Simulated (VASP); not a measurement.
A run of VASP 6.6.1 is set up as follows.

Contents of INCAR:

```
AGGAC = 1.0 ; AGGAX = 1.0
ALDAC = 0.0 ; ALDAX = 1.0
ALGO = Normal ; EDIFF = 1E-6
ENCUT = 520 ; GGA = B5
ISIF = 2 ; ISMEAR = -1
ISPIN = 2 ; LASPH = True
LCHARG = False ; LMAXMIX = 4
LORBIT = 11 ; LREAL = False
LWAVE = False ; MAGMOM = 2.612 2.481 2.481
NBANDS = 23 ; NELM = 150
PREC = Accurate ; SIGMA = 0.05
```

Contents of KPOINTS:

```
k-points
0
Gamma
  10 10 15
```

File POSCAR:

```
Fe
1.0
    4.2476413330      0.0000000000      0.0000000000
   -2.1238206665      3.6785653005      0.0000000000
    0.0000000000      0.0000000000      2.4101010338
Fe
3
Direct
    1.0000000000      0.0000000000      0.0000000000
    0.3333333333      0.6666666667      0.5000000000
    0.6666666667      0.3333333333      0.5000000000
```

Potentials or basis: VASP PAW PBE potentials, release 64 (Fe).

Command:

```bash
$ cat potpaw_PBE.64/Fe/POTCAR > POTCAR
$ mpirun -np 1 vasp_std > vasp.out
```

Problem. Predict the net moment.

Solution. 7.53 μB per cell.

Problem. Predict the pressure.

Solution. -0.1 GPa.

Problem. Estimate the site moments.

Solution. Fe +2.58, +2.47 (each value once) μB.

Stress tensor (GPa, compression positive):
```
 0.17  0.00  0.00
 0.00  0.17  0.00
 0.00  0.00 -0.55
```

Caveat: the PAW data sets were made with another functional, which shifts forces and pressure a little.

The BLYP single point behind this (3 atoms in its input) took 4.6 min (wall time) on one MPI rank of Intel Xeon 8259CL. The host was shared, so the time is rough.
